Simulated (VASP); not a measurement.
Wanted: the native input for a VASP 6.6.1 run.

* Task: relaxation of cell and atoms
* Functional: PBEsol
* Potentials or basis: VASP PAW PBE potentials, release 64 (Na_pv)
* Cutoff: 500 eV
* k mesh: 22 × 22 × 22
* Occupations: gaussian, width 0.1 eV
* Spin: no spin polarisation
* Target pressure: 1e-06 GPa
* Dipole correction: no
* Further INCAR settings: ALGO = Normal; EDIFF = 1e-07; IBRION = 2; EDIFFG = -0.004; NSW = 70; ISIF = 3

The structure of Na lies in POSCAR:

```
Na
1.0
   -1.5075662564      1.5075662564      1.5075662564
    1.5075662564     -1.5075662564      1.5075662564
    1.5075662564      1.5075662564     -1.5075662564
Na
1
Direct
    0.0000000000      0.0000000000      0.0000000000
```

One way to write it, as run:

INCAR

```
PREC = Accurate
ENCUT = 500
EDIFF = 1E-7
ISMEAR = 0
SIGMA = 0.1
LREAL = F
LASPH = T
NELM = 120
ALGO = Normal
ISIF = 3
LWAVE = F
LCHARG = F
GGA = PS
IBRION = 2
NSW = 70
EDIFFG = -0.004
PSTRESS = 9.999999999999999e-06
GGA_COMPAT = F
NELMIN = 4
```

KPOINTS

```
Automatic mesh
0
Gamma
  22 22 22
```

Potentials or basis: VASP PAW PBE potentials, release 64 (Na_pv).

Launch:

```sh
$ cat potpaw_PBE.64/Na_pv/POTCAR > POTCAR
$ mpirun -np 1 vasp_std > vasp.out
```

It gave:

The relaxed volume is 33.92 Å³/atom and the relaxed cell is a = 3.532 Å, b = 3.532 Å, c = 3.532 Å, α = 109.47°, β = 109.47°, γ = 109.47°. The space group after relaxing (to 0.1 Å) is Im-3m (No. 229). The energy change on relaxing (the run minimises the enthalpy) is -1491.5 meV/atom. The ionic steps are 6 and the pressure after relaxing is 0.0 GPa. The band gap on the k mesh is zero (an odd number of electrons rules out a gap without spin polarisation).

Caveat: the cell is relaxed towards a set pressure, so the run minimises the enthalpy, not the energy; the volume moved by over 15 % at a fixed basis, so the end points are rough; the PAW data sets were made with another functional, which shifts forces and pressure a little.

Run time: 77 s on 1 thread of Intel(R) Xeon(R) Processor (Emerald Rapids) (shared host), peak memory 0.14 GiB.
